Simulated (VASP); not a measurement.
# CmPd3 (Pm-3m) in VASP: electric field gradients with PBE

Aim: the electric field gradients of CmPd3 with PBE.

All numbers are computed with VASP 6.6.1; they aren't measurements. Logs are shortened: lines on timing, memory, paths and dates and some standing lists are left out, and cuts for length are marked.

## (1) The cell of the first run

Symmetry: Pm-3m, No. 221, cubic system. Conventional cell: a = 4.147 Å, b = 4.147 Å, c = 4.147 Å, α = 90.00°, β = 90.00°, γ = 90.00°. Cm (site symmetry m-3m) has 12 Pd at 2.93 Å within 3.9 Å. Within 3.9 Å of Pd (site symmetry 4/mmm) lie 4 Cm at 2.93 Å and 8 Pd at 2.93 Å.

## (2) Electric field gradients, PBE, collinear spin

Contents of INCAR:

```
SYSTEM = CmPd3
  PREC = Accurate
  ENCUT = 520
  EDIFF = 1E-8
  ISMEAR = -1
  SIGMA = 0.08
  LREAL = .FALSE.
  LASPH = .TRUE.
  NELM = 150
  ALGO = Normal
  ISIF = 2
  LWAVE = .FALSE.
  LCHARG = .FALSE.
  ISPIN = 2
  MAGMOM = 7 0 0 0
  LORBIT = 11
  LMAXMIX = 6
  GGA = PE
  LEFG = .TRUE.
  NBANDS = 36
```

Contents of KPOINTS:

```
Automatic mesh
0
G
  9 9 9
  0 0 0
```

Contents of POSCAR:

```
CmPd3
1.0
    4.1470000000      0.0000000000      0.0000000000
    0.0000000000      4.1470000000      0.0000000000
    0.0000000000      0.0000000000      4.1470000000
Cm Pd
1 3
Direct
    0.0000000000      0.0000000000      0.0000000000
    0.0000000000      0.5000000000      0.5000000000
    0.5000000000      0.0000000000      0.5000000000
    0.5000000000      0.5000000000      0.0000000000
```

Potentials or basis: VASP PAW PBE potentials, release 64 (Cm, Pd).

Command:

```bash
cat potpaw_PBE.64/Cm/POTCAR potpaw_PBE.64/Pd/POTCAR > POTCAR
mpirun -np 1 vasp_std > vasp.out
```

OUTCAR:

```text
SYSTEM = CmPd3
   PREC = Accurate
   ENCUT = 520
   EDIFF = 1E-8
   ISMEAR = -1
   LREAL = .FALSE.
   LASPH = .TRUE.
   NELM = 150
   ISIF = 2
   ISPIN = 2
   LORBIT = 11
   GGA = PE

 ion  position               nearest neighbor table
   1  0.000  0.000  0.000-   2 2.93   3 2.93   4 2.93   2 2.93   3 2.93   2 2.93   4 2.93   2 2.93
                             3 2.93   4 2.93   3 2.93   4 2.93
   2  0.000  0.500  0.500-   1 2.93   3 2.93   4 2.93   1 2.93   4 2.93   1 2.93   3 2.93   1 2.93
                             3 2.93   4 2.93   4 2.93   3 2.93
   3  0.500  0.000  0.500-   1 2.93   2 2.93   4 2.93   1 2.93   4 2.93   2 2.93   4 2.93   4 2.93
                             1 2.93   2 2.93   1 2.93   2 2.93
   4  0.500  0.500  0.000-   1 2.93   2 2.93   3 2.93   2 2.93   3 2.93   1 2.93   3 2.93   3 2.93
                             1 2.93   2 2.93   2 2.93   1 2.93

  LATTYP: Found a simple cubic cell.
 ALAT       =     4.1470000000

  Lattice vectors:

 A1 = (   4.1470000000,   0.0000000000,   0.0000000000)
 A2 = (   0.0000000000,   4.1470000000,   0.0000000000)
 A3 = (   0.0000000000,   0.0000000000,   4.1470000000)

Analysis of symmetry for initial positions (statically):
=====================================================================
 Subroutine PRICEL returns:
 Original cell was already a primitive cell.

 Routine SETGRP: Setting up the symmetry group for a
 simple cubic supercell.

 Subroutine GETGRP returns: Found 48 space group operations
 (whereof 48 operations were pure point group operations)
 out of a pool of 48 trial point group operations.

The static configuration has the point symmetry O_h .

Analysis of symmetry for dynamics (positions and initial velocities):
=====================================================================
 Subroutine PRICEL returns:
 Original cell was already a primitive cell.

 Routine SETGRP: Setting up the symmetry group for a
 simple cubic supercell.

 Subroutine GETGRP returns: Found 48 space group operations
 (whereof 48 operations were pure point group operations)
 out of a pool of 48 trial point group operations.

The dynamic configuration has the point symmetry O_h .

Analysis of structural, dynamic, and magnetic symmetry:
[... 2055 lines left out ...]
  Direction    XX          YY          ZZ          XY          YZ          ZX
  --------------------------------------------------------------------------------------
  -------------------------------------------------------------------------------------
  Total       -0.7096536     -0.7096536     -0.7096536      0.0000000      0.0000000      0.0000000
  in kB      -15.9424428    -15.9424428    -15.9424428      0.0000000      0.0000000      0.0000000
  external PRESSURE =     -15.9424428 kB  Pullay stress =       0.0000000 kB

 VOLUME and BASIS-vectors are now :
 -----------------------------------------------------------------------------
  energy-cutoff  :      520.00
  volume of cell :       71.32
      direct lattice vectors                 reciprocal lattice vectors
     4.147000000  0.000000000  0.000000000     0.241138172  0.000000000  0.000000000
     0.000000000  4.147000000  0.000000000     0.000000000  0.241138172  0.000000000
     0.000000000  0.000000000  4.147000000     0.000000000  0.000000000  0.241138172

 POSITION                                       TOTAL-FORCE (eV/Angst)
 -----------------------------------------------------------------------------------
      0.00000      0.00000      0.00000         0.000000      0.000000      0.000000
      0.00000      2.07350      2.07350         0.000000      0.000000      0.000000
      2.07350      0.00000      2.07350         0.000000      0.000000      0.000000
      2.07350      2.07350      0.00000         0.000000      0.000000      0.000000
 -----------------------------------------------------------------------------------
    total drift:                                0.000000     -0.000000     -0.000000

  FREE ENERGIE OF THE ION-ELECTRON SYSTEM (eV)
  ---------------------------------------------------
  free  energy   TOTEN  =       -32.3595881776 eV

  energy  without entropy=      -32.1260608983  energy(sigma->0) =      -32.24282454

 Electric field gradients (V/A^2)
---------------------------------------------------------------------
 ion       V_xx      V_yy      V_zz      V_xy      V_xz      V_yz
---------------------------------------------------------------------
   1      -0.000    -0.000     0.000    -0.000     0.000    -0.000
   2     -63.922    31.961    31.961    -0.000     0.000     0.000
   3      31.961   -63.922    31.961    -0.000    -0.000     0.000
   4      31.961    31.961   -63.922    -0.000    -0.000     0.000
---------------------------------------------------------------------

 Electric field gradients after diagonalization (V/A^2)
 (convention: |V_zz| > |V_xx| > |V_yy|)
----------------------------------------------------------------------
 ion       V_xx      V_yy      V_zz     asymmetry (V_yy - V_xx)/ V_zz
----------------------------------------------------------------------
   1      -0.000     0.000    -0.000      -1.258
   2      31.961    31.961   -63.922       0.000
   3      31.961    31.961   -63.922       0.000
   4      31.961    31.961   -63.922       0.000
----------------------------------------------------------------------

           NMR quadrupolar parameters

 Cq : quadrupolar parameter    Cq=e*Q*V_zz/h
 eta: asymmetry parameters     (V_yy - V_xx)/ V_zz
 Q  : nuclear electric quadrupole moment in mb (millibarn)
----------------------------------------------------------------------
 ion       Cq(MHz)       eta       Q (mb)
----------------------------------------------------------------------
   1      -0.000      -1.258       1.000
   2      -0.155       0.000       1.000
   3      -0.155       0.000       1.000
   4      -0.155       0.000       1.000
----------------------------------------------------------------------

 total charge

# of ion       s       p       d       f       tot
--------------------------------------------------
    1        2.226   6.255   0.809   7.122  16.412
    2        0.489   0.378   8.553   0.000   9.419
    3        0.489   0.378   8.553   0.000   9.419
    4        0.489   0.378   8.553   0.000   9.419
--------------------------------------------------
tot          3.692   7.388  26.468   7.122  44.670

 magnetization (x)

# of ion       s       p       d       f       tot
--------------------------------------------------
    1        0.005  -0.009   0.026   0.909   0.931
    2        0.003   0.013   0.030   0.000   0.046
    3        0.003   0.013   0.030   0.000   0.046
    4        0.003   0.013   0.030   0.000   0.046
--------------------------------------------------
tot          0.016   0.029   0.116   0.909   1.070
```

Wall time 4.5 min (1 thread of Intel Xeon Platinum 8488C (Sapphire Rapids), shared host); peak memory 0.31 GiB.

What came out:

```
Free energy                                           : -32.3596 eV
Pressure                                              : -1.6 GPa
Net moment                                            : 1.11 μB per cell
Site moments                                          : Cm +0.93; Pd +0.05 μB
Largest electric field gradient by atom               : Cm -0.0; Pd -63.9 V/Å²
Valence electrons inside the program's atomic spheres : Cm 16.41; Pd 9.42
```

Levels at points of the mesh, in eV from the Fermi level:
Spin up:
```
           k point  band 20  band 21  band 22  band 23  band 24  band 25  band 26  band 27  band 28  band 29
(0.00, 0.00, 0.00)    -0.80    -0.35    -0.35    -0.35    -0.18    -0.18    -0.18     0.40     3.66     3.66
```
Spin down:
```csv
k point,band 21,band 22,band 23,band 24,band 25,band 26,band 27,band 28
"(0.00, 0.00, 0.00)",-0.34,-0.33,-0.33,-0.33,0.60,0.60,0.60,3.76
```

Electric field gradients, principal values (V/Å²):
| atom | least | middle | greatest (by size) |
| --- | --- | --- | --- |
| 1 Cm | 0.000 | 0.000 | 0.000 |
| 2 Pd | 31.961 | 31.961 | -63.922 |
| 3 Pd | 31.961 | 31.961 | -63.922 |
| 4 Pd | 31.961 | 31.961 | -63.922 |

Caveat: the magnetic or orbital state may not be the lowest; without QUAD_EFG the Cq values of the log hold for a quadrupole moment of 1 mb, not for the nuclei; spin-orbit coupling is left out, which moves the levels of the heavy elements.
